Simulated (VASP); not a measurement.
# H3C19 in VASP: single point with PBE

Aim: the single point of H3C19 with PBE.

Everything below comes from runs of VASP 6.6.1. Logs are shortened: lines on timing, memory, paths and dates and some standing lists are left out, and cuts for length are marked.

## (1) The cell of the first run

The cell holds a slab with vacuum, 22 atoms: a = 7.398 Å, b = 7.398 Å, c = 12.000 Å, α = 90.00°, β = 90.00°, γ = 120.00°.

## (2) Single point, PBE, collinear spin

INCAR

```
PREC = Accurate ; ENCUT = 520
EDIFF = 1E-6 ; ISMEAR = 0
SIGMA = 0.02 ; LREAL = False
LASPH = True ; NELM = 200
ALGO = Normal ; ISIF = 2
LWAVE = False ; LCHARG = False
ISPIN = 2 ; MAGMOM = 0 0 0 0 0 0 0 0 0 0 0 0 0 0 0 0 0 0 1 0 0 0
LORBIT = 11 ; GGA = PE
NBANDS = 60 ; GGA_COMPAT = False
NELMDL = -8
```

KPOINTS

```
Automatic mesh
0
Gamma
  2 2 1
```

POSCAR

```
H3C19
1.0
    7.3980000000      0.0000000000      0.0000000000
   -3.6990000000      6.4068560000      0.0000000000
    0.0000000000      0.0000000000     12.0000000000
C H
19 3
Direct
   -0.0088994680     -0.0029790639      0.0762452912
    0.2121459306      0.1098803596      0.0676163539
   -0.0085824617      0.3402602762      0.0735852752
    0.2120852731      0.4469672653      0.0737485782
   -0.0098247167      0.6682946272      0.0625107214
    0.2109235163      0.7776493657      0.0632847356
    0.3218950489     -0.0002072283      0.0637536151
    0.5464605298      0.1108734512      0.0667983229
    0.3237862843      0.3331471173      0.0740012812
    0.5430044744      0.4385480182      0.0752347693
    0.3180919832      0.6655898469      0.0746161295
    0.5381337128      0.7815490800      0.1042618266
    0.6529125033      0.0042799093      0.0843144995
    0.8808874642      0.1155178457      0.1059676143
    0.6556242056      0.3339693138      0.0668016687
    0.8803798205      0.4463198693      0.0669314950
    0.6599590532      0.6615816278      0.1046123247
    0.8838138366      0.7815783810      0.0751901458
    0.5963227405      0.7128422691      0.2138447318
    0.8935283134      1.1247842314      0.1993781298
    0.7161349192      0.8357839634      0.2649859411
    0.4670425464      0.5853844939      0.2581498291
```

Potentials or basis: VASP PAW PBE potentials, release 64 (C, H).

Command:

```bash
$ cat potpaw_PBE.64/C/POTCAR potpaw_PBE.64/H/POTCAR > POTCAR
$ mpirun -np 1 vasp_std > vasp.out
```

OUTCAR:

```text
PREC = Accurate
   ENCUT = 520
   EDIFF = 1E-6
   ISMEAR = 0
   LREAL = False
   LASPH = True
   NELM = 200
   ISIF = 2
   ISPIN = 2
   LORBIT = 11
   GGA = PE
   NELMDL = -8

 ion  position               nearest neighbor table
   1  0.991  0.997  0.076-  18 1.38   2 1.42  14 1.51
   2  0.212  0.110  0.068-   7 1.41   1 1.42   9 1.43
   3  0.991  0.340  0.074-  16 1.39   4 1.41  14 1.49
   4  0.212  0.447  0.074-  11 1.40   3 1.41   9 1.44
   5  0.990  0.668  0.063-   6 1.41  18 1.42  16 1.42
   6  0.211  0.778  0.063-  11 1.41   5 1.41   7 1.42
   7  0.322  1.000  0.064-   2 1.41   6 1.42   8 1.44
   8  0.546  0.111  0.067-  13 1.38  15 1.43   7 1.44
   9  0.324  0.333  0.074-  10 1.40   2 1.43   4 1.44
  10  0.543  0.439  0.075-  15 1.40   9 1.40  17 1.47
  11  0.318  0.666  0.075-   4 1.40   6 1.41  12 1.45
  12  0.538  0.782  0.104-  13 1.45  11 1.45  19 1.55  17 1.55
  13  0.653  0.004  0.084-   8 1.38  12 1.45  14 1.48
  14  0.881  0.116  0.106-  20 1.12  13 1.48   3 1.49   1 1.51
  15  0.656  0.334  0.067-  10 1.40   8 1.43  16 1.44
  16  0.880  0.446  0.067-   3 1.39   5 1.42  15 1.44
  17  0.660  0.662  0.105-  10 1.47  18 1.48  19 1.50  12 1.55
  18  0.884  0.782  0.075-   1 1.38   5 1.42  17 1.48
  19  0.596  0.713  0.214-  21 1.09  22 1.09  17 1.50  12 1.55
  20  0.894  0.125  0.199-  14 1.12
  21  0.716  0.836  0.265-  19 1.09
  22  0.467  0.585  0.258-  19 1.09

  LATTYP: Found a hexagonal cell.
 ALAT       =     7.3980000000
 C/A-ratio  =     1.6220600162

  Lattice vectors:

 A1 = (   7.3980000000,   0.0000000000,   0.0000000000)
 A2 = (  -3.6990000000,   6.4068560000,   0.0000000000)
 A3 = (   0.0000000000,   0.0000000000,  12.0000000000)

Analysis of symmetry for initial positions (statically):
=====================================================================
 Subroutine PRICEL returns:
 Original cell was already a primitive cell.

 Routine SETGRP: Setting up the symmetry group for a
 hexagonal supercell.

 Subroutine GETGRP returns: Found  1 space group operations
 (whereof  1 operations were pure point group operations)
 out of a pool of 24 trial point group operations.

The static configuration has the point symmetry C_1 .

Analysis of symmetry for dynamics (positions and initial velocities):
=====================================================================
 Subroutine PRICEL returns:
 Original cell was already a primitive cell.

 Routine SETGRP: Setting up the symmetry group for a
 hexagonal supercell.

 Subroutine GETGRP returns: Found  1 space group operations
 (whereof  1 operations were pure point group operations)
 out of a pool of 24 trial point group operations.

The dynamic configuration has the point symmetry C_1 .

Analysis of structural, dynamic, and magnetic symmetry:
=====================================================================
 Subroutine PRICEL returns:
 Original cell was already a primitive cell.

 Routine SETGRP: Setting up the symmetry group for a
 hexagonal supercell.

 Subroutine GETGRP returns: Found  1 space group operations
 (whereof  1 operations were pure point group operations)
 out of a pool of 24 trial point group operations.

The overall configuration has the point symmetry C_1 .

 Subroutine INISYM returns: Found  1 space group operations
 (whereof  1 operations are pure point group operations),
 and found     1 'primitive' translations

----------------------------------------------------------------------------------------

                                     Primitive cell

  volume of cell :     568.7750

  direct lattice vectors                    reciprocal lattice vectors
     7.398000000  0.000000000  0.000000000     0.135171668  0.078041398  0.000000000
    -3.699000000  6.406856000  0.000000000     0.000000000  0.156082796  0.000000000
     0.000000000  0.000000000 12.000000000     0.000000000  0.000000000  0.083333333

  length of vectors
     7.398000000  7.398000054 12.000000000     0.156082797  0.156082796  0.083333333

  position of ions in fractional coordinates (direct lattice)
     0.991100532  0.997020936  0.076245291
[... 81 lines left out ...]
   total plane-waves  NPLWV = 282240
   dimension x,y,z NGX =    56 NGY =   56 NGZ =   90
   dimension x,y,z NGXF=   112 NGYF=  112 NGZF=  180
   ions per type =              19   3
   NGX,Y,Z   is equivalent  to a cutoff of  12.58, 12.58, 12.47 a.u.
   NGXF,Y,Z  is equivalent  to a cutoff of  25.17, 25.17, 24.94 a.u.
 SYSTEM =  unknown system
   PREC   = accura    normal or accurate (medium, high low for compatibility)
   ISTART =      0    job   : 0-new  1-cont  2-samecut
   ICHARG =      2    charge: 1-file 2-atom 10-const
   ISPIN  =      2    spin polarized calculation?
   LNONCOLLINEAR =      F non collinear calculations
   LSORBIT =      F    spin-orbit coupling
   LASPH  =      T    aspherical Exc in radial PAW
   ENCUT  =  520.0 eV  38.22 Ry    6.18 a.u.  13.76 13.76 22.31*2*pi/ulx,y,z
   NELM   =    200;   NELMIN=  2; NELMDL= -8     # of ELM steps
   EDIFF  = 0.1E-05   stopping-criterion for ELM
   LREAL  =      F    real-space projection
   EDIFFG = 0.1E-04   stopping-criterion for IOM
   NSW    =      0    number of steps for IOM
   IBRION =     -1    ionic relax: 0-MD 1-quasi-New 2-CG
   NFREE  =      0    steps in history (QN), initial steepest desc. (CG)
   ISIF   =      2    stress and relaxation
   ISYM   =      2    0-nonsym 1-usesym 2-fastsym
   POTIM  = 0.5000    time-step for ionic-motion
   TEBEG  =    0.0;   TEEND  =   0.0 temperature during run
   PSTRESS=    0.0 pullay stress
   NELECT =      79.0000    total number of electrons
   NUPDOWN=      -1.0000    fix difference up-down
   EMIN   =  10.00;   EMAX   =-10.00  energy-range for DOS
   EFERMI =   0.00;   METHOD = LEGACY
   ISMEAR =     0;   SIGMA  =   0.02  broadening in eV -4-tet -1-fermi 0-gaus
   EFERMI_NEDOS =   21; number of points for ismear=-14 and -15
   IALGO  =     38    algorithm
   IMIX   =      4    mixing-type and parameters
     AMIX     =   0.40;   BMIX     =  1.00
     AMIX_MAG =   1.60;   BMIX_MAG =  1.00
  volume/ion in A,a.u.               =      25.85       174.47
  Fermi-wavevector in a.u.,A,eV,Ry     =   0.847820  1.602148  9.779852  0.718799
  Thomas-Fermi vector in A             =   1.963386
   LORBIT       =     11    0 simple, 1 ext, 2 COOP (PROOUT), +10 PAW based schemes
   GGA     = PE    functional components
   LHFCALC =     F    Hartree Fock is set to
   AEXX    =    0.0000 exact exchange contribution
   IVDW    =     0    specifies the selected vdW correction
   LEPSILON=     F    determine dielectric tensor
   LRPA    =     F    only Hartree local field effects (RPA)
 spin polarized calculation
 Gauss-broadening in eV      SIGMA  =   0.02
  energy-cutoff  :      520.00
  volume of cell :      568.78
 maximum number of plane-waves:     15363
 NGX is ok and might be reduce to    56

 number of electron      79.0000002 magnetization       0.5000182

 Free energy of the ion-electron system (eV)
  ---------------------------------------------------
  ext. energy  EPLUGINS =         0.00000000
  ---------------------------------------------------
  free energy    TOTEN  =      -182.05755661 eV

  energy without entropy =     -182.05755564  energy(sigma->0) =     -182.05755613

 E-fermi :  -1.0388     XC(G=0):  -3.9729

 val. band max:       -1.0953338101   @ k =   0.0000   0.0000   0.0000
 cond. band min:      -0.9823457975   @ k =   0.0000   0.5000   0.0000
 fundamental gap:      0.1129880126
 Fermi energy:        -1.0388397936

 spin component 1

 k-point     1 :       0.0000    0.0000    0.0000
  band No.  band energies     occupation
      1     -21.1837      1.00000
      2     -19.5092      1.00000
      3     -18.3517      1.00000
      4     -18.2883      1.00000
      5     -18.2388      1.00000
      6     -18.2170      1.00000
[... 205 lines left out ...]
     50       3.8054      0.00000
     51       4.1900      0.00000
 Fermi energy:        -1.0388397936

 spin component 2

 k-point     1 :       0.0000    0.0000    0.0000
  band No.  band energies     occupation
      1     -21.1540      1.00000
      2     -19.4833      1.00000
      3     -18.2938      1.00000
      4     -18.2718      1.00000
      5     -18.2159      1.00000
      6     -18.1842      1.00000
[... 205 lines left out ...]
     50       3.8340      0.00000
     51       4.2428      0.00000
 [bands above 51 left out]

------------------------ aborting loop because EDIFF is reached ----------------------------------------

  FORCE on cell =-STRESS in cart. coord.  units (eV):
  Direction    XX          YY          ZZ          XY          YZ          ZX
  --------------------------------------------------------------------------------------
  -------------------------------------------------------------------------------------
  Total        5.7928301      8.5423451     -0.0199710      2.2296086      0.0098662     -0.0104113
  in kB       16.3177711     24.0628551     -0.0562563      6.2805645      0.0277920     -0.0293276
  external PRESSURE =      13.4414566 kB  Pullay stress =       0.0000000 kB

 VOLUME and BASIS-vectors are now :
 -----------------------------------------------------------------------------
  energy-cutoff  :      520.00
  volume of cell :      568.78
      direct lattice vectors                 reciprocal lattice vectors
     7.398000000  0.000000000  0.000000000     0.135171668  0.078041398  0.000000000
    -3.699000000  6.406856000  0.000000000     0.000000000  0.156082796  0.000000000
     0.000000000  0.000000000 12.000000000     0.000000000  0.000000000  0.083333333

 POSITION                                       TOTAL-FORCE (eV/Angst)
 -----------------------------------------------------------------------------------
      3.64418      6.38777      0.91494        -0.021890      0.000902      0.000499
      1.16301      0.70399      0.81140        -0.001790      0.003571      0.000593
      6.07588      2.18000      0.88302        -0.000466     -0.007144     -0.005780
     -0.08433      2.86365      0.88498         0.010469     -0.007039      0.000817
      4.85329      4.28167      0.75013        -0.000421     -0.008240     -0.004463
     -1.31611      4.98229      0.75942         0.004872      0.011580     -0.006866
[... 14 lines left out ...]
      2.20640      5.35475      3.17983         0.004966      0.007928      0.007895
      1.28984      3.75047      3.09780        -0.002978     -0.008935      0.008230
 -----------------------------------------------------------------------------------
    total drift:                                0.000751     -0.000397     -0.000082

  FREE ENERGIE OF THE ION-ELECTRON SYSTEM (eV)
  ---------------------------------------------------
  free  energy   TOTEN  =      -182.0575566108 eV

  energy  without entropy=     -182.0575556444  energy(sigma->0) =     -182.05755613

 total charge

# of ion       s       p       d       tot
------------------------------------------
    1        0.860   1.782   0.000   2.643
    2        0.863   1.791   0.000   2.654
    3        0.863   1.777   0.000   2.641
    4        0.862   1.799   0.000   2.661
    5        0.863   1.805   0.000   2.668
    6        0.866   1.800   0.000   2.666
[... 14 lines left out ...]
   21        0.644   0.048   0.000   0.692
   22        0.641   0.048   0.000   0.689
--------------------------------------------------
tot         18.190  34.148   0.000  52.338

 magnetization (x)

# of ion       s       p       d       tot
------------------------------------------
    1        0.002   0.015   0.000   0.017
    2       -0.001  -0.010   0.000  -0.012
    3        0.003   0.054   0.000   0.057
    4       -0.001  -0.011   0.000  -0.012
    5        0.001   0.009   0.000   0.009
    6       -0.001  -0.007   0.000  -0.008
[... 14 lines left out ...]
   21       -0.000   0.000   0.000   0.000
   22       -0.000   0.000   0.000   0.000
--------------------------------------------------
tot          0.036   0.227   0.000   0.264
```

It took 9.9 min on 1 thread of AMD EPYC 9755, shared host; peak memory 0.84 GiB.

What came out:

| Quantity | Value |
| --- | --- |
| Free energy | -182.0576 eV |
| Largest force | 0.056 eV/Å |
| Net moment | 0.50 μB per cell |
| Site moments | C +0.02, -0.01, +0.06, +0.01, -0.02, +0.09, +0.05 (each value once); H +0.03, +0.00 (each value once) μB |
| Valence electrons inside the program's atomic spheres | C 2.64, 2.65, 2.66, 2.67, 2.62, 2.63, 2.61 (each value once); H 0.66, 0.69 (each value once) |

Forces on the atoms (eV/Å):
```
C   -0.022  0.001  0.000
C   -0.002  0.004  0.001
C    0.000 -0.007 -0.006
C    0.010 -0.007  0.001
C    0.000 -0.008 -0.004
C    0.005  0.012 -0.007
C    0.002 -0.004 -0.001
C    0.000  0.000 -0.010
C   -0.012  0.002 -0.003
C   -0.003  0.016 -0.002
C    0.010  0.009 -0.007
C   -0.010  0.000  0.004
C    0.012 -0.003 -0.005
C    0.006 -0.014 -0.018
C    0.014 -0.002 -0.001
C   -0.013 -0.002 -0.005
C    0.036 -0.006 -0.038
C   -0.019  0.000 -0.003
C   -0.017  0.009  0.053
H    0.001  0.003  0.034
H    0.005  0.008  0.008
H   -0.003 -0.009  0.008
```

Levels at points of the mesh, in eV from the Fermi level:
Spin up:
| k point | band 36 | band 37 | band 38 | band 39 | band 40 | band 41 | band 42 | band 43 | band 44 | band 45 |
| --- | --- | --- | --- | --- | --- | --- | --- | --- | --- | --- |
| (0.00, 0.00, 0.00) | -3.16 | -3.13 | -1.89 | -1.02 | -0.26 | 1.02 | 1.86 | 2.67 | 3.43 | 3.87 |
| (0.50, 0.00, 0.00) | -3.30 | -2.83 | -2.67 | -1.49 | -0.16 | 1.46 | 1.83 | 2.31 | 3.17 | 3.39 |
| (0.00, 0.50, 0.00) | -2.86 | -2.81 | -2.59 | -2.26 | 0.06 | 1.67 | 2.24 | 2.31 | 2.40 | 3.44 |
| (0.50, 0.50, 0.00) | -3.26 | -2.91 | -2.65 | -1.13 | -0.18 | 0.97 | 1.92 | 2.42 | 3.06 | 3.32 |
Spin down:
| k point | band 35 | band 36 | band 37 | band 38 | band 39 | band 40 | band 41 | band 42 | band 43 | band 44 |
| --- | --- | --- | --- | --- | --- | --- | --- | --- | --- | --- |
| (0.00, 0.00, 0.00) | -3.51 | -3.12 | -3.11 | -1.78 | -0.95 | -0.06 | 1.12 | 1.96 | 2.73 | 3.47 |
| (0.50, 0.00, 0.00) | -3.86 | -3.26 | -2.74 | -2.61 | -1.44 | 0.13 | 1.51 | 1.90 | 2.38 | 3.23 |
| (0.00, 0.50, 0.00) | -3.78 | -2.77 | -2.75 | -2.54 | -2.18 | 0.28 | 1.73 | 2.30 | 2.38 | 2.51 |
| (0.50, 0.50, 0.00) | -3.96 | -3.22 | -2.81 | -2.61 | -1.07 | 0.13 | 1.02 | 1.98 | 2.50 | 3.11 |

Caveat: the k points lie up to 0.49 Å⁻¹ apart; there is no dipole correction, which matters where the two faces differ.
